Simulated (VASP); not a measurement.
# Pd (Fm-3m) in VASP: single point with PBEsol+D4

Aim: the single point of Pd with PBEsol+D4.

Everything below comes from runs of VASP 6.6.1. Logs are shortened: lines on timing, memory, paths and dates and some standing lists are left out, and cuts for length are marked.

**1. The cell of the first run**

The structure is cubic, space group Fm-3m (No. 225). The conventional cell has a = 3.856 Å, b = 3.856 Å, c = 3.856 Å, α = 90.00°, β = 90.00°, γ = 90.00°. Pd (site symmetry m-3m) has 12 Pd at 2.73 Å within 3.6 Å.

**2. Single point, PBEsol+D4**

Input file INCAR:

```
SYSTEM = Pd
PREC = Accurate
ENCUT = 500
EDIFF = 1E-6
ISMEAR = 0
SIGMA = 0.1
LREAL = .False.
LASPH = .True.
NELM = 120
ALGO = Normal
ISIF = 2
LWAVE = .False.
LCHARG = .False.
GGA = PS
IVDW = 13
NBANDS = 11
GGA_COMPAT = .False.
```

Input file KPOINTS:

```
regular mesh
0
Gamma
  18 18 18
  0 0 0
```

Input file POSCAR:

```
Pd
1.0
    0.0000000000      1.9282490009      1.9282490009
    1.9282490009      0.0000000000      1.9282490009
    1.9282490009      1.9282490009      0.0000000000
Pd
1
Direct
    0.0000000000      0.0000000000      0.0000000000
```

Potentials or basis: VASP PAW PBE potentials, release 64 (Pd).

Run with:

```
cat potpaw_PBE.64/Pd/POTCAR > POTCAR
mpirun -np 1 vasp_std > vasp.out
```

OUTCAR:

```text
SYSTEM = Pd
   PREC = Accurate
   ENCUT = 500
   EDIFF = 1E-6
   ISMEAR = 0
   LREAL = .False.
   LASPH = .True.
   NELM = 120
   ISIF = 2
   GGA = PS
   IVDW = 13

 ion  position               nearest neighbor table
   1  0.000  0.000  0.000-

  LATTYP: Found a face centered cubic cell.
 ALAT       =     3.8564980018

  Lattice vectors:

 A1 = (   0.0000000000,   1.9282490009,   1.9282490009)
 A2 = (   1.9282490009,   0.0000000000,   1.9282490009)
 A3 = (   1.9282490009,   1.9282490009,   0.0000000000)

Analysis of symmetry for initial positions (statically):
=====================================================================
 Subroutine PRICEL returns:
 Original cell was already a primitive cell.

 Routine SETGRP: Setting up the symmetry group for a
 face centered cubic supercell.

 Subroutine GETGRP returns: Found 48 space group operations
 (whereof 48 operations were pure point group operations)
 out of a pool of 48 trial point group operations.

The static configuration has the point symmetry O_h .

Analysis of symmetry for dynamics (positions and initial velocities):
=====================================================================
 Subroutine PRICEL returns:
 Original cell was already a primitive cell.

 Routine SETGRP: Setting up the symmetry group for a
 face centered cubic supercell.

 Subroutine GETGRP returns: Found 48 space group operations
 (whereof 48 operations were pure point group operations)
 out of a pool of 48 trial point group operations.

The dynamic configuration has the point symmetry O_h .

 Subroutine INISYM returns: Found 48 space group operations
 (whereof 48 operations are pure point group operations),
 and found     1 'primitive' translations

----------------------------------------------------------------------------------------

                                     Primitive cell

  volume of cell :      14.3390

  direct lattice vectors                    reciprocal lattice vectors
     0.000000000  1.928249001  1.928249001    -0.259302611  0.259302611  0.259302611
     1.928249001  0.000000000  1.928249001     0.259302611 -0.259302611  0.259302611
     1.928249001  1.928249001  0.000000000     0.259302611  0.259302611 -0.259302611

  length of vectors
     2.726955889  2.726955889  2.726955889     0.449125296  0.449125296  0.449125296

  position of ions in fractional coordinates (direct lattice)
     0.000000000  0.000000000  0.000000000

  ion indices of the primitive-cell ions
   primitive index   ion index
                 1           1

----------------------------------------------------------------------------------------

 KPOINTS: regular mesh

Automatic generation of k-mesh.
 Grid dimensions read from file:
 generate k-points for:   18   18   18

 Generating k-lattice:

  Cartesian coordinates                     Fractional coordinates (reciprocal lattice)
    -0.014405701  0.014405701  0.014405701     0.055555556  0.000000000  0.000000000
     0.014405701 -0.014405701  0.014405701     0.000000000  0.055555556  0.000000000
     0.014405701  0.014405701 -0.014405701     0.000000000  0.000000000  0.055555556

  Length of vectors
     0.024951405  0.024951405  0.024951405

  Shift w.r.t. Gamma in fractional coordinates (k-lattice)
     0.000000000  0.000000000  0.000000000

 Subroutine IBZKPT returns following result:
 ===========================================

 Found    195 irreducible k-points:

 Following reciprocal coordinates:
            Coordinates               Weight
  0.000000  0.000000  0.000000      1.000000
  0.055556  0.000000  0.000000      8.000000
  0.111111  0.000000  0.000000      8.000000
  0.166667  0.000000  0.000000      8.000000
  0.222222  0.000000  0.000000      8.000000
  0.277778  0.000000  0.000000      8.000000
[... 16 lines left out ...]
 -0.277778  0.055556  0.000000     24.000000
 -0.222222  0.055556  0.000000     24.000000
 [... further k-points ...]
   k-points           NKPTS =    195   k-points in BZ     NKDIM =    195   number of bands    NBANDS=     11
   number of dos      NEDOS =    301   number of ions     NIONS =      1
   total plane-waves  NPLWV =   8000
   dimension x,y,z NGX =    20 NGY =   20 NGZ =   20
   dimension x,y,z NGXF=    40 NGYF=   40 NGZF=   40
   ions per type =               1
   NGX,Y,Z   is equivalent  to a cutoff of  12.19, 12.19, 12.19 a.u.
   NGXF,Y,Z  is equivalent  to a cutoff of  24.39, 24.39, 24.39 a.u.
 SYSTEM =  Pd
   PREC   = accura    normal or accurate (medium, high low for compatibility)
   ISTART =      0    job   : 0-new  1-cont  2-samecut
   ICHARG =      2    charge: 1-file 2-atom 10-const
   ISPIN  =      1    spin polarized calculation?
   LNONCOLLINEAR =      F non collinear calculations
   LSORBIT =      F    spin-orbit coupling
   LASPH  =      T    aspherical Exc in radial PAW
   ENCUT  =  500.0 eV  36.75 Ry    6.06 a.u.   4.97  4.97  4.97*2*pi/ulx,y,z
   NELM   =    120;   NELMIN=  2; NELMDL= -5     # of ELM steps
   EDIFF  = 0.1E-05   stopping-criterion for ELM
   LREAL  =      F    real-space projection
   EDIFFG = 0.1E-04   stopping-criterion for IOM
   NSW    =      0    number of steps for IOM
   IBRION =     -1    ionic relax: 0-MD 1-quasi-New 2-CG
   NFREE  =      0    steps in history (QN), initial steepest desc. (CG)
   ISIF   =      2    stress and relaxation
   ISYM   =      2    0-nonsym 1-usesym 2-fastsym
   POTIM  = 0.5000    time-step for ionic-motion
   TEBEG  =    0.0;   TEEND  =   0.0 temperature during run
   PSTRESS=    0.0 pullay stress
   NELECT =      10.0000    total number of electrons
   NUPDOWN=      -1.0000    fix difference up-down
   EMIN   =  10.00;   EMAX   =-10.00  energy-range for DOS
   EFERMI =   0.00;   METHOD = LEGACY
   ISMEAR =     0;   SIGMA  =   0.10  broadening in eV -4-tet -1-fermi 0-gaus
   EFERMI_NEDOS =   21; number of points for ismear=-14 and -15
   IALGO  =     38    algorithm
   IMIX   =      4    mixing-type and parameters
     AMIX     =   0.40;   BMIX     =  1.00
     AMIX_MAG =   1.60;   BMIX_MAG =  1.00
  volume/ion in A,a.u.               =      14.34        96.76
  Fermi-wavevector in a.u.,A,eV,Ry     =   1.451783  2.743472 28.676645  2.107674
  Thomas-Fermi vector in A             =   2.569240
   LORBIT       =      0    0 simple, 1 ext, 2 COOP (PROOUT), +10 PAW based schemes
   GGA     = PS    functional components
   LHFCALC =     F    Hartree Fock is set to
   AEXX    =    0.0000 exact exchange contribution
   IVDW    =    13    specifies the selected vdW correction
   LEPSILON=     F    determine dielectric tensor
   LRPA    =     F    only Hartree local field effects (RPA)
 non-spin polarized calculation
 Gauss-broadening in eV      SIGMA  =   0.10
  energy-cutoff  :      500.00
  volume of cell :       14.34
 maximum number of plane-waves:       375
   NGX =  9   NGY =  9   NGZ =  9

 number of electron      10.0000004 magnetization

 Free energy of the ion-electron system (eV)
  ---------------------------------------------------
  ext. energy  EPLUGINS =         0.00000000
  ---------------------------------------------------
  free energy    TOTEN  =        -5.96780458 eV

  energy without entropy =       -5.95654033  energy(sigma->0) =       -5.96217245

 E-fermi :  10.1109     XC(G=0): -13.5567

 val. band max:       10.1101084048   @ k =  -0.4444   0.3889   0.1111
 cond. band min:      10.1124094260   @ k =   0.5000   0.1111   0.0000
 fundamental gap:      0.0023010213
 Fermi energy:        10.1108534582

 k-point     1 :       0.0000    0.0000    0.0000
  band No.  band energies     occupation
      1       2.6433      2.00000
      2       7.1200      2.00000
      3       7.1200      2.00000
      4       7.1200      2.00000
      5       8.8301      2.00000
      6       8.8301      2.00000
      7      27.2420      0.00000
      8      32.1753      0.00000
      9      32.1753      0.00000
     10      32.1753      0.00000
     11      36.1043      0.00000

 k-point     2 :       0.0556    0.0000    0.0000
  band No.  band energies     occupation
      1       2.7587      2.00000
      2       7.0770      2.00000
      3       7.1611      2.00000
      4       7.1611      2.00000
      5       8.8097      2.00000
      6       8.8097      2.00000
      7      27.3731      0.00000
      8      31.4130      0.00000
      9      32.3142      0.00000
     10      32.3142      0.00000
     11      36.1437      0.00000

 k-point     3 :       0.1111    0.0000    0.0000
  band No.  band energies     occupation
      1       3.0919      2.00000
      2       6.9695      2.00000
      3       7.2687      2.00000
      4       7.2687      2.00000
      5       8.7664      2.00000
      6       8.7664      2.00000
      7      27.6803      0.00000
      8      29.8642      0.00000
      9      32.7103      0.00000
     10      32.7103      0.00000
     11      36.1693      0.00000

 k-point     4 :       0.1667    0.0000    0.0000
  band No.  band energies     occupation
      1       3.5943      2.00000
      2       6.8673      2.00000
      3       7.3895      2.00000
      4       7.3895      2.00000
      5       8.7584      2.00000
      6       8.7584      2.00000
      7      27.4900      0.00000
      8      28.6110      0.00000
      9      33.2933      0.00000
     10      33.2933      0.00000
     11      36.2294      0.00000

 k-point     5 :       0.2222    0.0000    0.0000
  band No.  band energies     occupation
      1       4.1445      2.00000
      2       6.9144      2.00000
      3       7.4426      2.00000
      4       7.4426      2.00000
      5       8.8688      2.00000
      6       8.8688      2.00000
      7      25.7924      0.00000
      8      28.4855      0.00000
      9      33.8874      0.00000
     10      33.8874      0.00000
     11      35.9616      0.00000
[... 211 lines left out ...]
 k-point    21 :      -0.3889    0.0556    0.0000
  band No.  band energies     occupation
      1       4.6778      2.00000
      2       7.1016      2.00000
      3       7.2003      2.00000
      4       9.0518      2.00000
      5       9.7272      2.00000
      6      10.7619      0.00000
      7      19.2605      0.00000
      8      26.9926      0.00000
      9      30.9600      0.00000
     10      32.3364      0.00000
     11      36.1490      0.00000

 k-point    22 :      -0.3333    0.0556    0.0000
  band No.  band energies     occupation
      1       4.7301      2.00000
      2       7.2110      2.00000
      3       7.2987      2.00000
      4       8.2578      2.00000
      5       9.3733      2.00000
      6      10.1182      0.91757
      7      21.1248      0.00000
      8      27.4340      0.00000
      9      31.4669      0.00000
     10      33.5610      0.00000
     11      36.1167      0.00000

 k-point    23 :      -0.2778    0.0556    0.0000
  band No.  band energies     occupation
      1       4.6874      2.00000
      2       7.2667      2.00000
      3       7.4161      2.00000
      4       7.4829      2.00000
      5       8.9981      2.00000
      6       9.6305      2.00000
      7      23.1653      0.00000
      8      27.9664      0.00000
      9      32.1295      0.00000
     10      35.0810      0.00000
     11      35.4203      0.00000

 k-point    24 :      -0.2222    0.0556    0.0000
  band No.  band energies     occupation
      1       4.3976      2.00000
      2       6.8719      2.00000
      3       7.4605      2.00000
      4       7.4983      2.00000
      5       8.6962      2.00000
      6       9.2496      2.00000
      7      25.2041      0.00000
      8      28.3877      0.00000
      9      32.5764      0.00000
     10      34.8775      0.00000
     11      35.3356      0.00000

 [... further k-points ...]

------------------------ aborting loop because EDIFF is reached ----------------------------------------

  DFT-D4 for vdW energy calculation

  Edisp (eV):   -0.29396

  FORCE on cell =-STRESS in cart. coord.  units (eV):
  Direction    XX          YY          ZZ          XY          YZ          ZX
  --------------------------------------------------------------------------------------
  -------------------------------------------------------------------------------------
  Total      -0.02457    -0.02457    -0.02457     0.00000     0.00000     0.00000
  in kB      -2.74581    -2.74581    -2.74581     0.00000     0.00000     0.00000
  external pressure =       -2.75 kB  Pullay stress =        0.00 kB

 VOLUME and BASIS-vectors are now :
 -----------------------------------------------------------------------------
  energy-cutoff  :      500.00
  volume of cell :       14.34
      direct lattice vectors                 reciprocal lattice vectors
     0.000000000  1.928249001  1.928249001    -0.259302611  0.259302611  0.259302611
     1.928249001  0.000000000  1.928249001     0.259302611 -0.259302611  0.259302611
     1.928249001  1.928249001  0.000000000     0.259302611  0.259302611 -0.259302611

 POSITION                                       TOTAL-FORCE (eV/Angst)
 -----------------------------------------------------------------------------------
      0.00000      0.00000      0.00000        -0.000000      0.000000     -0.000000
 -----------------------------------------------------------------------------------
    total drift:                                0.000000      0.000000      0.000000

  FREE ENERGIE OF THE ION-ELECTRON SYSTEM (eV)
  ---------------------------------------------------
  free  energy   TOTEN  =        -6.2617612451 eV

  energy  without entropy=       -6.2504969899  energy(sigma->0) =       -6.25612912
```

Wall time 37 s (1 thread of Intel Xeon 8259CL, shared host); peak memory 0.15 GiB.

Results:

```yaml
Free_energy: -6.2618 eV
Pressure: -0.3 GPa
Band_gap_on_the_k_mesh: zero (bands 5 and 6 overlap by 1.66 eV)
Dispersion_energy_per_atom: -0.294 eV
```

Levels at points of the mesh, in eV from the Fermi level:
```
           k point  band 3  band 4  band 5  band 6  band 7  band 8
(0.00, 0.00, 0.00)   -2.99   -2.99   -1.28   -1.28   17.13   22.06
(0.50, 0.00, 0.00)   -3.04   -0.02   -0.02    0.85    7.49   16.50
(0.50, 0.50, 0.00)   -0.04    0.31    0.31    3.24   11.01   13.26
```

Caveat: the PAW data sets were made with another functional, which shifts forces and pressure a little.
